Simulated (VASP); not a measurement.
# Te4O (Pm-3m) in VASP: a series of runs

Runs on Te4O. Level: PBE. Tasks: single point.

Program: VASP 6.6.1. These are calculated values, not measurements. Logs are shortened: lines on timing, memory, paths and dates and some standing lists are left out, and cuts for length are marked.

## Step 1: The cell of the first run

The structure is cubic, space group Pm-3m (No. 221). Conventional cell: a = 4.944 Å, b = 4.944 Å, c = 4.944 Å, α = 90.00°, β = 90.00°, γ = 90.00°. Te (site symmetry 4/mmm) has 2 O at 2.47 Å within 3.3 Å. Te (site symmetry m-3m) has 12 Te at 3.50 Å and 8 O at 4.28 Å within 4.6 Å. Within 3.3 Å of O (site symmetry m-3m) lie 6 Te at 2.47 Å.

The cell was generated, and may not be a known phase.

## Step 2: Single point, PBE

INCAR reads:

```
PREC = Accurate ; ENCUT = 520
EDIFF = 1E-7 ; ISMEAR = 0
SIGMA = 0.1 ; LREAL = F
LASPH = T ; NELM = 100
ALGO = Normal ; ISIF = 2
LWAVE = F ; LCHARG = F
GGA = PE ; NBANDS = 23
```

KPOINTS reads:

```
Automatic mesh
0
Gamma
  4 4 4
```

POSCAR reads:

```
Te4O
1.0
    4.9438848799      0.0000000000      0.0000000000
    0.0000000000      4.9438848799      0.0000000000
    0.0000000000      0.0000000000      4.9438848799
Te O
4 1
Direct
    0.0000000000      0.5000000000      0.5000000000
    0.5000000000      0.5000000000      0.0000000000
    0.5000000000      0.0000000000      0.5000000000
    0.0000000000      0.0000000000      0.0000000000
    0.5000000000      0.5000000000      0.5000000000
```

Potentials or basis: VASP PAW PBE potentials, release 64 (Te, O).

Command:

```
> cat potpaw_PBE.64/Te/POTCAR potpaw_PBE.64/O/POTCAR > POTCAR
> mpirun -np 1 vasp_std > vasp.out
```

OUTCAR:

```text
PREC = Accurate
   ENCUT = 520
   EDIFF = 1E-7
   ISMEAR = 0
   LREAL = F
   LASPH = T
   NELM = 100
   ISIF = 2
   GGA = PE

 ion  position               nearest neighbor table
   1  0.000  0.500  0.500-   5 2.47   5 2.47   4 3.50   2 3.50   2 3.50   4 3.50   3 3.50   4 3.50
                             4 3.50   2 3.50   3 3.50   3 3.50   2 3.50   3 3.50
   2  0.500  0.500  0.000-   5 2.47   5 2.47   4 3.50   1 3.50   1 3.50   3 3.50   3 3.50   3 3.50
                             4 3.50   3 3.50   1 3.50   4 3.50   1 3.50   4 3.50
   3  0.500  0.000  0.500-   5 2.47   5 2.47   4 3.50   1 3.50   2 3.50   4 3.50   1 3.50   2 3.50
                             2 3.50   2 3.50   1 3.50   4 3.50   4 3.50   1 3.50
   4  0.000  0.000  0.000-   1 3.50   2 3.50   3 3.50   1 3.50   3 3.50   1 3.50   2 3.50   1 3.50
                             2 3.50   3 3.50   3 3.50   2 3.50
   5  0.500  0.500  0.500-   1 2.47   2 2.47   3 2.47   2 2.47   3 2.47   1 2.47

  LATTYP: Found a simple cubic cell.
 ALAT       =     4.9438848799

  Lattice vectors:

 A1 = (   4.9438848799,   0.0000000000,   0.0000000000)
 A2 = (   0.0000000000,   4.9438848799,   0.0000000000)
 A3 = (   0.0000000000,   0.0000000000,   4.9438848799)

Analysis of symmetry for initial positions (statically):
=====================================================================
 Subroutine PRICEL returns:
 Original cell was already a primitive cell.

 Routine SETGRP: Setting up the symmetry group for a
 simple cubic supercell.

 Subroutine GETGRP returns: Found 48 space group operations
 (whereof 48 operations were pure point group operations)
 out of a pool of 48 trial point group operations.

The static configuration has the point symmetry O_h .

Analysis of symmetry for dynamics (positions and initial velocities):
=====================================================================
 Subroutine PRICEL returns:
 Original cell was already a primitive cell.

 Routine SETGRP: Setting up the symmetry group for a
 simple cubic supercell.

 Subroutine GETGRP returns: Found 48 space group operations
 (whereof 48 operations were pure point group operations)
 out of a pool of 48 trial point group operations.

The dynamic configuration has the point symmetry O_h .

 Subroutine INISYM returns: Found 48 space group operations
 (whereof 48 operations are pure point group operations),
 and found     1 'primitive' translations

----------------------------------------------------------------------------------------

                                     Primitive cell

[... 84 lines left out ...]
   NSW    =      0    number of steps for IOM
   IBRION =     -1    ionic relax: 0-MD 1-quasi-New 2-CG
   NFREE  =      0    steps in history (QN), initial steepest desc. (CG)
   ISIF   =      2    stress and relaxation
   ISYM   =      2    0-nonsym 1-usesym 2-fastsym
   POTIM  = 0.5000    time-step for ionic-motion
   TEBEG  =    0.0;   TEEND  =   0.0 temperature during run
   PSTRESS=    0.0 pullay stress
   NELECT =      30.0000    total number of electrons
   NUPDOWN=      -1.0000    fix difference up-down
   EMIN   =  10.00;   EMAX   =-10.00  energy-range for DOS
   EFERMI =   0.00;   METHOD = LEGACY
   ISMEAR =     0;   SIGMA  =   0.10  broadening in eV -4-tet -1-fermi 0-gaus
   EFERMI_NEDOS =   21; number of points for ismear=-14 and -15
   IALGO  =     38    algorithm
   IMIX   =      4    mixing-type and parameters
     AMIX     =   0.40;   BMIX     =  1.00
     AMIX_MAG =   1.60;   BMIX_MAG =  1.00
  volume/ion in A,a.u.               =      24.17       163.09
  Fermi-wavevector in a.u.,A,eV,Ry     =   1.028917  1.944371 14.404075  1.058670
  Thomas-Fermi vector in A             =   2.162938
   LORBIT       =      0    0 simple, 1 ext, 2 COOP (PROOUT), +10 PAW based schemes
   GGA     = PE    functional components
   LHFCALC =     F    Hartree Fock is set to
   AEXX    =    0.0000 exact exchange contribution
   IVDW    =     0    specifies the selected vdW correction
   LEPSILON=     F    determine dielectric tensor
   LRPA    =     F    only Hartree local field effects (RPA)
 non-spin polarized calculation
 Gauss-broadening in eV      SIGMA  =   0.10
  energy-cutoff  :      520.00
  volume of cell :      120.84
 maximum number of plane-waves:      3294
 NGX is ok and might be reduce to    40

 number of electron      29.9999988 magnetization

 Free energy of the ion-electron system (eV)
  ---------------------------------------------------
  ext. energy  EPLUGINS =         0.00000000
  ---------------------------------------------------
  free energy    TOTEN  =       -16.25159913 eV

  energy without entropy =      -16.22555884  energy(sigma->0) =      -16.23857898

 E-fermi :   7.7511     XC(G=0): -10.1951

 val. band max:        7.7459476484   @ k =   0.2500   0.2500   0.0000
 cond. band min:       7.7923197750   @ k =   0.5000   0.2500   0.2500
 fundamental gap:      0.0463721266
 Fermi energy:         7.7511375283

 k-point     1 :       0.0000    0.0000    0.0000
  band No.  band energies     occupation
      1     -11.8037      2.00000
      2      -5.1209      2.00000
      3      -2.4488      2.00000
      4      -2.4488      2.00000
      5      -1.8908      2.00000
      6       0.6001      2.00000
[... 249 lines left out ...]
     22      14.3635      0.00000
     23      14.3635      0.00000

------------------------ aborting loop because EDIFF is reached ----------------------------------------

  FORCE on cell =-STRESS in cart. coord.  units (eV):
  Direction    XX          YY          ZZ          XY          YZ          ZX
  --------------------------------------------------------------------------------------
  -------------------------------------------------------------------------------------
  Total       -0.2571922     -0.2571922     -0.2571922      0.0000000      0.0000000     -0.0000000
  in kB       -3.4100700     -3.4100700     -3.4100700      0.0000000      0.0000000     -0.0000000
  external PRESSURE =      -3.4100700 kB  Pullay stress =       0.0000000 kB

 VOLUME and BASIS-vectors are now :
 -----------------------------------------------------------------------------
  energy-cutoff  :      520.00
  volume of cell :      120.84
      direct lattice vectors                 reciprocal lattice vectors
     4.943884880  0.000000000  0.000000000     0.202270082  0.000000000  0.000000000
     0.000000000  4.943884880  0.000000000     0.000000000  0.202270082  0.000000000
     0.000000000  0.000000000  4.943884880     0.000000000  0.000000000  0.202270082

 POSITION                                       TOTAL-FORCE (eV/Angst)
 -----------------------------------------------------------------------------------
      0.00000      2.47194      2.47194         0.000000      0.000000      0.000000
      2.47194      2.47194      0.00000         0.000000      0.000000      0.000000
      2.47194      0.00000      2.47194         0.000000      0.000000      0.000000
      0.00000      0.00000      0.00000         0.000000      0.000000      0.000000
      2.47194      2.47194      2.47194         0.000000      0.000000      0.000000
 -----------------------------------------------------------------------------------
    total drift:                                0.000000      0.000000     -0.000000

  FREE ENERGIE OF THE ION-ELECTRON SYSTEM (eV)
  ---------------------------------------------------
  free  energy   TOTEN  =       -16.2515991290 eV

  energy  without entropy=      -16.2255588399  energy(sigma->0) =      -16.23857898
```

Wall time 28 s (1 thread of Intel Xeon Platinum 8488C (Sapphire Rapids), shared host); peak memory 0.24 GiB.

What came out:

```
Free energy            : -16.2516 eV
Pressure               : -0.3 GPa
Band gap on the k mesh : zero (bands 15 and 16 overlap by 1.95 eV)
```

Caveat: spin-orbit coupling is left out, which moves the levels of the heavy elements.

## Step 3: Single point, PBE

This run uses another cell than the first one, of 26.27 Å³/atom.

INCAR reads:

```
SYSTEM = Te4O
PREC = Accurate
ENCUT = 520
EDIFF = 1E-7
ISMEAR = 0
SIGMA = 0.1
LREAL = .False.
LASPH = .True.
NELM = 100
ALGO = Normal
ISIF = 2
LWAVE = .False.
LCHARG = .True.
GGA = PE
LELF = .True.
LVHAR = .True.
NBANDS = 23
```

KPOINTS reads:

```
regular mesh
0
Gamma
  4 4 4
  0 0 0
```

Edit POSCAR of step 2 so:

```diff
@@ -2,5 +2,5 @@
 1.0
-    4.9438848799      0.0000000000      0.0000000000
-    0.0000000000      4.9438848799      0.0000000000
-    0.0000000000      0.0000000000      4.9438848799
+    5.0834862100      0.0000000000      0.0000000000
+    0.0000000000      5.0834862100      0.0000000000
+    0.0000000000      0.0000000000      5.0834862100
 Te O
```

Potentials or basis: VASP PAW PBE potentials, release 64 (Te, O).

Command:

```
> cat potpaw_PBE.64/Te/POTCAR potpaw_PBE.64/O/POTCAR > POTCAR
> mpirun -np 1 vasp_std > vasp.out
```

OUTCAR:

```text
SYSTEM = Te4O
   PREC = Accurate
   ENCUT = 520
   EDIFF = 1E-7
   ISMEAR = 0
   LREAL = .False.
   LASPH = .True.
   NELM = 100
   ISIF = 2
   GGA = PE

 ion  position               nearest neighbor table
   1  0.000  0.500  0.500-   5 2.54   5 2.54   4 3.59   2 3.59   2 3.59   4 3.59   3 3.59   4 3.59
                             4 3.59   2 3.59   3 3.59   3 3.59   2 3.59   3 3.59
   2  0.500  0.500  0.000-   5 2.54   5 2.54   4 3.59   1 3.59   1 3.59   3 3.59   3 3.59   3 3.59
                             4 3.59   3 3.59   1 3.59   4 3.59   1 3.59   4 3.59
   3  0.500  0.000  0.500-   5 2.54   5 2.54   4 3.59   1 3.59   2 3.59   4 3.59   1 3.59   2 3.59
                             2 3.59   2 3.59   1 3.59   4 3.59   4 3.59   1 3.59
   4  0.000  0.000  0.000-   1 3.59   2 3.59   3 3.59   1 3.59   3 3.59   1 3.59   2 3.59   1 3.59
                             2 3.59   3 3.59   3 3.59   2 3.59
   5  0.500  0.500  0.500-   1 2.54   2 2.54   3 2.54   2 2.54   3 2.54   1 2.54

  LATTYP: Found a simple cubic cell.
 ALAT       =     5.0834862100

  Lattice vectors:

 A1 = (   5.0834862100,   0.0000000000,   0.0000000000)
 A2 = (   0.0000000000,   5.0834862100,   0.0000000000)
 A3 = (   0.0000000000,   0.0000000000,   5.0834862100)

Analysis of symmetry for initial positions (statically):
[... 172 lines left out ...]
 k-point     1 :       0.0000    0.0000    0.0000
  band No.  band energies     occupation
      1     -12.3080      2.00000
      2      -5.8066      2.00000
      3      -3.5117      2.00000
      4      -3.5117      2.00000
      5      -3.0972      2.00000
      6       0.1660      2.00000
[... 249 lines left out ...]
     22      13.0683      0.00000
     23      13.0683      0.00000

------------------------ aborting loop because EDIFF is reached ----------------------------------------

  FORCE on cell =-STRESS in cart. coord.  units (eV):
  Direction    XX          YY          ZZ          XY          YZ          ZX
  --------------------------------------------------------------------------------------
  -------------------------------------------------------------------------------------
  Total       -3.9657646     -3.9657646     -3.9657646      0.0000000     -0.0000000      0.0000000
  in kB      -48.3673804    -48.3673804    -48.3673804      0.0000000     -0.0000000      0.0000000
  external PRESSURE =     -48.3673804 kB  Pullay stress =       0.0000000 kB

 VOLUME and BASIS-vectors are now :
 -----------------------------------------------------------------------------
  energy-cutoff  :      520.00
  volume of cell :      131.37
      direct lattice vectors                 reciprocal lattice vectors
     5.083486210  0.000000000  0.000000000     0.196715395  0.000000000  0.000000000
     0.000000000  5.083486210  0.000000000     0.000000000  0.196715395  0.000000000
     0.000000000  0.000000000  5.083486210     0.000000000  0.000000000  0.196715395

 POSITION                                       TOTAL-FORCE (eV/Angst)
 -----------------------------------------------------------------------------------
      0.00000      2.54174      2.54174         0.000000      0.000000      0.000000
      2.54174      2.54174      0.00000         0.000000      0.000000      0.000000
      2.54174      0.00000      2.54174         0.000000      0.000000      0.000000
      0.00000      0.00000      0.00000         0.000000      0.000000      0.000000
      2.54174      2.54174      2.54174         0.000000      0.000000      0.000000
 -----------------------------------------------------------------------------------
    total drift:                                0.000000      0.000000     -0.000000

  FREE ENERGIE OF THE ION-ELECTRON SYSTEM (eV)
  ---------------------------------------------------
  free  energy   TOTEN  =       -16.0707584324 eV

  energy  without entropy=      -16.0436620758  energy(sigma->0) =      -16.05721025
```

stdout:

```text
POSCAR found type information on POSCAR TeO
 POSCAR found :  2 types and       5 ions
 scaLAPACK will be used
 LDA part: xc-table for (Slater+PW92), standard interpolation
 POSCAR, INCAR and KPOINTS ok, starting setup
 FFT: planning ... GRIDC
 FFT: planning ... GRID_SOFT
 FFT: planning ... GRID
 WAVECAR not read
 entering main loop
```

Wall time 31 s (1 thread of Intel Xeon Platinum 8488C (Sapphire Rapids), shared host); peak memory 0.24 GiB.

Results:

- Free energy: -16.0708 eV
- Pressure: -4.8 GPa
- Band gap on the k mesh: zero (bands 15 and 16 overlap by 1.75 eV)

Caveat: the cell stands under tension; spin-orbit coupling is left out, which moves the levels of the heavy elements.

The gap in the log of VASP goes by the Fermi energy; the results here count the filled bands.